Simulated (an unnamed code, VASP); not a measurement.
**One calculation of CsCl, two programs**

File INCAR:

```
SYSTEM = CsCl
ALGO = Normal
EDIFF = 1E-6
ENCUT = 500
GGA = PS
GGA_COMPAT = .False.
ISIF = 2
ISMEAR = 0
LASPH = .True.
LCHARG = .False.
LREAL = .False.
LWAVE = .False.
NBANDS = 15
NELM = 120
PREC = Accurate
SIGMA = 0.02
```

Contents of KPOINTS:

```
k-points
0
Gamma
  6 6 6
  0 0 0
```

The input POSCAR:

```
CsCl
1.0
    4.2095005400      0.0000000000      0.0000000000
    0.0000000000      4.2095005400      0.0000000000
    0.0000000000      0.0000000000      4.2095005400
Cs Cl
1 1
Direct
    0.0000000000      0.0000000000      0.0000000000
    0.5000000000      0.5000000000      0.5000000000
```

Input for the unnamed code:

```yaml
crystal:
  lattice:
    - [4.20950054, 0.0, 0.0]
    - [0.0, 4.20950054, 0.0]
    - [0.0, 0.0, 4.20950054]
  atoms:
    - { symbol: Cs, position: [0.0, 0.0, 0.0] }
    - { symbol: Cl, position: [0.5, 0.5, 0.5] }
basis:
  ecutwfc: 420
kpoints:
  mp_grid: { grid: [6, 6, 6] }
hamiltonian:
  xc: pbesol
scf:
  occupations: { method: gaussian, width: 0.02 }
output:
  forces: true
  stress: true
  eigenvalues: true
```

Alike in both runs: task single point; functional PBEsol; k mesh 6 × 6 × 6; occupations gaussian, width 0.02 eV; no spin polarisation.

|  | VASP | unnamed code |
| --- | --- | --- |
| version | VASP 6.6.1 | unnamed code |
| potentials or method | VASP PAW PBE potentials, release 64 (Cs_sv, Cl), cutoff 500 eV | scalar-relativistic, plane waves, PAW |
| valence electrons in the cell | 16 | 16 |

The unnamed code gave:

- gap on the k mesh at the Fermi level (eV): 4.80
- least direct gap on the mesh (eV): 4.80
- pressure (GPa): -1.4

Problem. Estimate VASP's values.

Solution. gap on the k mesh at the Fermi level (eV): 4.79; least direct gap on the mesh (eV): 4.79; pressure (GPa): -1.4.

VASP's potentials were made for PBE, not for PBEsol. With one functional, cell and mesh, what is left measures potentials, basis and numerics.

Neither program's run includes spin-orbit coupling.
